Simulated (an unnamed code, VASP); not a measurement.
# One calculation of Cs, two programs

The input INCAR:

```
ALGO = Normal ; EDIFF = 1E-6
ENCUT = 520 ; GGA = PE
ISIF = 2 ; ISMEAR = -1
LASPH = True ; LCHARG = False
LREAL = False ; LWAVE = False
NBANDS = 16 ; NELM = 80
PREC = Accurate ; SIGMA = 0.1
```

The input KPOINTS:

```
k-points
0
Gamma
  8 8 4
```

POSCAR

```
Cs
1.0
    5.4068130408      0.0000000000      0.0000000000
   -2.7034065204      4.6824374469      0.0000000000
    0.0000000000      0.0000000000      8.8606026585
Cs
2
Direct
    0.3333333333      0.6666666667      0.2500000000
    0.6666666667      0.3333333333      0.7500000000
```

Input for the unnamed code:

```yaml
crystal:
  lattice:
    - [5.4068130408, 0.0, 0.0]
    - [-2.7034065204, 4.6824374469, 0.0]
    - [0.0, 0.0, 8.8606026585]
  atoms:
    - { symbol: Cs, position: [0.3333333333, 0.6666666667, 0.25] }
    - { symbol: Cs, position: [0.6666666667, 0.3333333333, 0.75] }
hamiltonian:
  xc: pbe
  pseudopotentials:
    kind: paw
    paw:
      Cs: "pseudopotentials/Cs.paw"
basis:
  ecutwfc: 420
  fft_grid_basis: typed
kpoints:
  mp_grid: { grid: [8, 8, 4], shift: [0, 0, 0] }
magnetization:
  spin_polarized: false
scf:
  occupations: { method: fermi_dirac, width: 0.1 }
  lower_state_search: "off"
output:
  stress: true
```

Alike in both runs: task single point; functional PBE; k mesh 8 × 8 × 4; occupations fermi-dirac, width 0.1 eV; no spin polarisation.

|  | VASP | unnamed code |
| --- | --- | --- |
| version | VASP 6.6.1 | unnamed code |
| potentials or method | VASP PAW PBE potentials, release 64 (Cs_sv) | plane waves (420 eV) with PAW, scalar-relativistic |
| plane-wave cutoff (eV) | 520 | 420 |
| valence electrons in the cell | 18 | 18 |

|  | VASP | unnamed code | unnamed code less VASP |
| --- | --- | --- | --- |
| pressure (GPa) | 0.1 | 0.1 | +0.01 |

Neither program's run includes spin-orbit coupling.
